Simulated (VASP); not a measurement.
Write the native input for VASP 6.6.1 that does the following.

| Property | Result |
| --- | --- |
| Task | relaxation of cell and atoms |
| Functional | PBE |
| Potentials or basis | VASP PAW PBE potentials, release 64 (Ni, Sb) |
| Cutoff | 600 eV |
| k mesh | 18 × 18 × 18 |
| Occupations | gaussian, width 0.1 eV |
| Spin | no spin polarisation |
| Dipole correction | no |
| Further INCAR settings | ALGO = Normal; EDIFF = 1e-06; IBRION = 2; EDIFFG = -0.01; NSW = 100; ISIF = 3 |

The structure of NiSb lies in POSCAR:

```
NiSb
1.0
    3.2623348760      0.0000000000      0.0000000000
    0.0000000000      3.2623348760      0.0000000000
    0.0000000000      0.0000000000      3.2655320637
Ni Sb
1 1
Direct
    0.5000000000      0.5000000000      0.5000000000
    0.0000000000      0.0000000000      0.0000000000
```

These files were run (other wordings do the same):

INCAR

```
SYSTEM = NiSb
  PREC = Accurate
  ENCUT = 600
  EDIFF = 1E-6
  ISMEAR = 0
  SIGMA = 0.1
  LREAL = .False.
  LASPH = .True.
  NELM = 60
  ALGO = Normal
  ISIF = 3
  LWAVE = .False.
  LCHARG = .False.
  GGA = PE
  IBRION = 2
  NSW = 100
  EDIFFG = -0.01
```

KPOINTS

```
Automatic mesh
0
Gamma
  18 18 18
  0 0 0
```

Potentials or basis: VASP PAW PBE potentials, release 64 (Ni, Sb).

Run with:

```bash
$ cat potpaw_PBE.64/Ni/POTCAR potpaw_PBE.64/Sb/POTCAR > POTCAR
$ mpirun -np 1 vasp_std > vasp.out
```

It gave:

```
Relaxed volume                        : 17.35 Å³/atom
Relaxed cell                          : a = 3.261 Å, b = 3.261 Å, c = 3.264 Å, α = 90.00°, β = 90.00°, γ = 90.00°
Space group after relaxing (to 0.1 Å) : Pm-3m (No. 221)
Energy gained by relaxing             : 0.0 meV/atom
Ionic steps                           : 2
Pressure after relaxing               : 0.0 GPa
Band gap on the k mesh                : zero (an odd number of electrons rules out a gap without spin polarisation)
```

Caveat: spin-orbit coupling is left out, which moves the levels of the heavy elements; an odd number of electrons without spin polarisation forces a metal; a magnetic or distorted state may lie lower.

Wall time 2.9 min on 1 thread of AMD EPYC 9R45 96-Core Processor (Zen 5), on a shared host, peak memory 0.41 GiB.
